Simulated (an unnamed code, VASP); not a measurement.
## Two plane-wave programs on Ba2ZnP2

```
Ba Zn P
1.0
     0.00316   -0.00082    6.39895
     6.72256    0.00369    0.00375
     0.00370    6.72143   -0.00137
Ba Zn P
4 2 4
Cartesian
  5.2877 5.2690 3.2027
  1.4363 1.4623 3.1995
  5.2642 1.4343 0.0019
  1.4605 5.2863 -0.0001
  3.3668 3.3596 4.8002
  3.3657 3.3635 1.6009
  1.9891 1.9800 0.0015
  4.7398 4.7424 0.0009
  1.9831 4.7375 3.2015
  4.7476 1.9883 3.1998
```

Change from the starting cell: cell x1, atoms moved at random (sigma 0.15 Å) and cell strained at random (1.5 %), then relaxed without symmetry.

Alike in both runs: functional PBE; k mesh 2 × 2 × 2; occupations gaussian, width 0.1 eV; no spin polarisation.

The unnamed code relaxed the structure, and its values are those at the end. VASP's run is a single point on that final structure, the one shown.

|  | VASP | unnamed code |
| --- | --- | --- |
| version | VASP 6.6.1 | unnamed code |
| potentials or method | VASP PAW PBE potentials, release 64 (Ba_sv, Zn, P), cutoff 520 eV | scalar-relativistic, plane waves, PAW |
| valence electrons in the cell | 84 | 84 |

The unnamed code gave:

- gap on the k mesh at the Fermi level (eV): 0.74
- least direct gap on the mesh (eV): 0.84
- pressure (GPa): 0.0
- rms of the force components (eV/Å): 0.006

Problem. Which values does VASP return?

Solution. gap on the k mesh at the Fermi level (eV): 0.69; least direct gap on the mesh (eV): 0.75; pressure (GPa): 0.6; rms of the force components (eV/Å): 0.031.

With one functional, cell and mesh, what is left measures potentials, basis and numerics.

The k mesh is coarse, so the values compare programs but aren't converged. Spin-orbit coupling is off throughout.

Cost of the runs:

|  | unnamed code | VASP |
| --- | --- | --- |
| wall time | 45 s | not given |
| run on | 1 thread | 1 core |
| processor | Arm Neoverse V2 | AMD EPYC 9R14 (Zen 4) |
| launch command | `dft run input.yaml --threads 1 --pin off --max-ram 2560MiB --backend cpu --events-out ev --progress --plain --runs-dir out` | `mpirun -np 1 vasp_std > vasp.out` |

Each run was timed once on a shared host, so it is rough. The unnamed code's time covers its whole relaxation, of 5 steps. The unnamed code was a development build. These times show the scale of the cost.
